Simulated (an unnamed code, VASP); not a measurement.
# NaCl: VASP beside the unnamed code

```
Na Cl
1.0
     3.45955   -0.03010    0.00000
    -0.03010    3.45955    0.00000
     0.00000    0.00000    3.45955
Na Cl
1 1
Direct
  0.00000 0.00000 0.00000
  0.50000 0.50000 0.50000
```

Change from the starting cell: shear_xy strain -1.7%.

Alike in both runs: task single point; functional r2SCAN; k mesh 8 × 8 × 8; no spin polarisation.

|  | VASP | unnamed code |
| --- | --- | --- |
| version | VASP 6.6.1 | unnamed code |
| potentials or method | VASP PAW PBE potentials, release 64 (Na_pv, Cl) | plane waves, PAW |
| plane-wave cutoff (eV) | 520 | 500 |
| occupations | gaussian, width 0.01 eV | fixed |
| valence electrons in the cell | 14 | 16 |

|  | VASP | unnamed code | unnamed code less VASP |
| --- | --- | --- | --- |
| gap on the k mesh at the Fermi level (eV) | 4.95 | 4.92 | -0.034 |
| pressure (GPa) | -0.2 | 0.0 | +0.28 |

VASP's potentials were made for PBE, not for r2SCAN. VASP's potentials hold 14 valence electrons a cell and the unnamed code's 16, so a difference there can come from the potentials and not from the codes.

Time and hardware:

- unnamed code: 6.7 s of wall time on 4 threads (processor not recorded), started by `dft run input.yaml --threads 4 --pin off --max-ram 3686MiB --backend cpu --events-out ev --progress --plain --runs-dir out`.

Each run was timed once on a host shared with other jobs, which can slow it. A run may also have computed things that aren't shown. The unnamed code was a development build.
